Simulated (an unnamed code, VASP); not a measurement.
# BaO in VASP and in the unnamed code

```
Ba O
1.0
     0.00000    2.71536    2.71536
     2.71536    0.00000    2.71536
     2.71536    2.71536    0.00000
Ba O
1 1
Cartesian
  0.0000 0.0000 0.0000
  2.7154 2.7154 2.7154
```

Alike in both runs: task single point; functional r2SCAN; k mesh 6 × 6 × 6; no spin polarisation.

|  | VASP | unnamed code |
| --- | --- | --- |
| version | VASP 6.6.1 | unnamed code |
| potentials or method | VASP PAW PBE potentials, release 64 (Ba_sv, O_h) | plane waves, PAW |
| plane-wave cutoff (eV) | 1480 | 500 |
| occupations | gaussian, width 0.01 eV | fixed |
| valence electrons in the cell | 16 | 16 |

VASP gave:

- gap on the k mesh at the Fermi level (eV): 2.08
- pressure (GPa): 7.5

Task: What did the unnamed code give for the same quantities?

Result: gap on the k mesh at the Fermi level (eV): 2.15; pressure (GPa): 5.4.

VASP's potentials were made for PBE, not for r2SCAN.

Neither program's run includes spin-orbit coupling.

Time and hardware:

- unnamed code: 1 s of wall time on 2 threads of an Arm Neoverse V2, started by `dft run input.yaml --threads 2 --pin off --max-ram 2764MiB --backend cpu --events-out ev --progress --plain --runs-dir out`.

Each run was timed once on a host shared with other jobs, which can slow it. A run may also have computed things that aren't shown. The unnamed code was a development build. These times show the scale of the cost.
